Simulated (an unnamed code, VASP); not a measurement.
## Na6BiP in VASP and in the unnamed code

```
CELL_PARAMETERS angstrom
0.00000 5.80466 5.80466
5.80466 0.00000 5.80466
5.80466 5.80466 0.00000
ATOMIC_POSITIONS crystal
Na 0.76402 0.76402 0.23598
Na 0.23598 0.23598 0.76402
Na 0.76402 0.23598 0.76402
Na 0.76402 0.23598 0.23598
Na 0.23598 0.76402 0.76402
Na 0.23598 0.76402 0.23598
Bi 0.50000 0.50000 0.50000
P 0.00000 0.00000 0.00000
```

Change from the starting cell: species swapped into the TeWO6 type (Fm-3m, No. 225).

Alike in both runs: functional PBE; k mesh 6 × 6 × 6; occupations gaussian, width 0.02 eV; no spin polarisation.

The unnamed code relaxed the structure, and its values are those at the end. VASP's run is a single point on that final structure, the one shown.

|  | VASP | unnamed code |
| --- | --- | --- |
| version | VASP 6.6.1 | unnamed code |
| potentials or method | VASP PAW PBE potentials, release 64 (Na_pv, Bi_d, P) | scalar-relativistic, plane waves, PAW |
| plane-wave cutoff (eV) | 520 | 420 |
| valence electrons in the cell | 62 | 74 |

```tsv
	VASP	unnamed code	unnamed code less VASP
gap on the k mesh at the Fermi level (eV)	0.39	0.39	+0.006
least direct gap on the mesh (eV)	0.54	0.54	+0.006
pressure (GPa)	0.0	0.0	-0.01
rms of the force components (eV/Å)	0.006	0.004	-0.0023
```

VASP's potentials hold 62 valence electrons a cell and the unnamed code's 74, so a difference there can come from the potentials and not from the codes.

Neither program's run includes spin-orbit coupling.

Cost of the runs:

- unnamed code: 60 s of wall time on 1 thread of an Arm Neoverse V1, started by `dft run input.yaml --threads 1 --pin off --max-ram 2048MiB --backend cpu --events-out ev --progress --plain --runs-dir out`.

Each run was timed once on a host shared with other jobs, which can slow it. The unnamed code's time covers its whole relaxation, of 3 steps. The unnamed code was a development build.
